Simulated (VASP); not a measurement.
Set up this calculation in VASP 6.6.1, as the native input.

- Task: single point
- Functional: PBE
- Potentials or basis: VASP PAW PBE potentials, release 64 (W_sv, S)
- Cutoff: 400 eV
- k mesh: 1 × 1 × 1, shifted
- Occupations: gaussian, width 0.01 eV
- Spin: no spin polarisation
- Dipole correction: no
- Further INCAR settings: LREAL = Auto; ALGO = Normal; EDIFF = 1e-06; NBANDS = 270

The structure of W18S37 (a cell with a defect) lies in POSCAR:

```
W18S37
1.0
    9.3812494643     -0.0000000850      0.0000000000
   -4.6906246585      8.1244003979      0.0000000000
    0.0000000000      0.0000000000     12.1647637133
W S
18 37
Direct
    0.0957779351      0.2122892027      0.2435416550
    0.2353307803      0.1210326013      0.7562328926
    0.0960291072      0.5502070677      0.2433865143
    0.2231528109      0.4465751802      0.7523258214
    0.0990216378      0.8828565414      0.2476793898
    0.2330116336      0.7833540016      0.7565096390
    0.4318074698      0.2157842491      0.2476976104
    0.5642089467      0.1156346913      0.7579234110
    0.4301152945      0.5481172952      0.2465912762
    0.5772847245      0.4525292119      0.7546206269
    0.4313500904      0.8821445646      0.2475126500
    0.5772813467      0.7928889986      0.7546677614
    0.7651225541      0.2156861027      0.2470136623
    0.8998346409      0.1175647844      0.7649683672
    0.7646201339      0.5491468403      0.2475624450
    0.8983232040      0.4488618721      0.7647391874
    0.7643018062      0.8817662376      0.2475077126
    0.9009828379      0.7843625470      0.7591369307
    0.1102587731      0.2170042761      0.6291208256
    0.2109365306      0.1044273431      0.1159617278
    0.1263561612      0.2310824489      0.8890632937
    0.2083534802      0.1058569356      0.3777939795
    0.1070496958      0.5600808269      0.6295052588
    0.2085633528      0.4382672893      0.1141788610
    0.1261483883      0.5631099110      0.8893965609
    0.1987680652      0.4330431050      0.3679780573
    0.1229396607      0.8958556277      0.6268508172
    0.2104669181      0.7748024746      0.1157238855
    0.1256330084      0.8975289119      0.8866791094
    0.2081772905      0.7702126239      0.3777979697
    0.4576470109      0.2291358037      0.6251386465
    0.5423197303      0.1050780559      0.1173887662
    0.4562289373      0.2299193992      0.8872700095
    0.5429385854      0.1051689730      0.3782802022
    0.3356821238      0.5061393299      0.5608769636
    0.5422305170      0.4387460305      0.1169061392
    0.4548200124      0.5605866238      0.8753803990
    0.5415975846      0.4379201696      0.3777684313
    0.4553067537      0.8935218311      0.6255702127
    0.5417947658      0.7713407006      0.1168033529
    0.4545968154      0.8914908605      0.8871332833
    0.5409779319      0.7709671429      0.3776475811
    0.7894060105      0.2269631587      0.6317366089
    0.8728336959      0.1027553360      0.1156701973
    0.7827290438      0.2235952245      0.8933770520
    0.8756529857      0.1045419975      0.3772555103
    0.8049581560      0.5601891188      0.6285921401
    0.8728924290      0.4379936468      0.1155456419
    0.7885548350      0.5626819278      0.8918667447
    0.8762038870      0.4387496259      0.3773186124
    0.8040366306      0.9103988437      0.6282905080
    0.8761696185      0.7720101021      0.1176800462
    0.7889231962      0.8930921407      0.8911041079
    0.8760193884      0.7719420014      0.3784887969
    0.5667963488      0.6169814545      0.6052183428
```

These files were run (other wordings do the same):

INCAR

```
SYSTEM = W18S37
PREC     = Accurate       ! precision mode
ENCUT    = 400            ! plane-wave cutoff, eV
EDIFF    = 1E-6           ! SCF threshold, eV
ISMEAR   = 0              ! smearing method
SIGMA    = 0.01           ! smearing width, eV
LREAL    = Auto         
LASPH    = .True.         ! aspherical terms in the spheres
NELM     = 120            ! most SCF steps
ALGO     = Normal         ! electronic algorithm
ISIF     = 2              ! what is computed and relaxed
LWAVE    = .False.        ! write WAVECAR
LCHARG   = .True.         ! write CHGCAR
GGA      = PE             ! functional
LELF     = .True.         ! ELF
LVHAR    = .True.       
NBANDS   = 270            ! bands
GGA_COMPAT= .False.
```

KPOINTS

```
Automatic mesh
0
Gamma
  1 1 1
  0.25 0.25 0.25
```

Potentials or basis: VASP PAW PBE potentials, release 64 (W_sv, S).

Command:

```bash
$ cat potpaw_PBE.64/W_sv/POTCAR potpaw_PBE.64/S/POTCAR > POTCAR
$ mpirun -np 1 vasp_std > vasp.out
```

It gave:

| Property | Result |
| --- | --- |
| Pressure | 8.0 GPa |
| Largest force | 0.311 eV/Å |
| Band gap on the k mesh | 1.28 eV |

Caveat: spin-orbit coupling is left out, which moves the levels of the heavy elements.

Wall time 46 min on 1 thread of Intel(R) Xeon(R) Platinum 8175M CPU @ 2.50GHz (Skylake/Cascade Lake), on a shared host, peak memory 1 GiB.
